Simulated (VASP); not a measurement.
SiF:

```
CELL_PARAMETERS angstrom
3.17362 0.00000 0.00000
-1.58681 2.74843 0.00000
0.00000 0.00000 3.39004
ATOMIC_POSITIONS crystal
Si 0.66667 0.33333 0.00000
F 0.00000 0.00000 0.50000
```

The cell was generated, and may not be a known phase.

| Quantity | Value |
| --- | --- |
| Program | VASP 6.6.1 |
| Task | relaxation of cell and atoms |
| Functional | PBE |
| Potentials or basis | VASP PAW PBE potentials, release 64 (Si, F) |
| Cutoff | 600 eV |
| k mesh | 7 × 7 × 6 |
| Occupations | gaussian, width 0.2 eV |
| Spin | no spin polarisation |

At the start: pressure -2.1 GPa; volume 14.78 Å³/atom.

Q: How do energy, volume and symmetry change on relaxing?

A: Over 8 steps the energy falls by 284.1 meV/atom and the volume is 12.29 Å³/atom (-16.9 %); space group P-6m2 (No. 187, to 0.1 Å) before and after.

The path:
| step | energy change (eV) | largest force (eV/Å) | pressure (GPa) | volume (Å³) |
| --- | --- | --- | --- | --- |
| 1 | 0.0000 | 0.0000 | -2.09 | 29.57 |
| 2 | -0.2283 | 0.0000 | -3.13 | 28.67 |
| 3 | -0.4899 | 0.0000 | -4.66 | 25.26 |
| 4 | -0.5134 | 0.0000 | -5.47 | 26.81 |
| 5 | -0.5363 | 0.0000 | -5.59 | 26.33 |
| 6 | -0.5582 | 0.0000 | 3.36 | 23.68 |
| 7 | -0.5678 | 0.0000 | -0.21 | 24.57 |
| 8 | -0.5682 | 0.0000 | 0.08 | 24.58 |

Final structure:
```xyz
2
Lattice="2.7141 0.0000 0.0000 -1.3571 2.3505 0.0000 0.0000 0.0000 3.8530" Properties=species:S:1:pos:R:3 pbc="T T T"
Si    1.3571    0.7835    0.0000
F     0.0000    0.0000    1.9265
```

Caveat: the volume moved by over 15 % at a fixed basis, so the end points are rough; an odd number of electrons without spin polarisation forces a metal; a magnetic or distorted state may lie lower.

The PBE cell relaxation behind this (2 atoms in its input) took 56 s on one MPI rank of Intel Xeon 8481C. The command was `mpirun -np 1 vasp_std > vasp.out`. The host was shared with other jobs, which can slow a run.
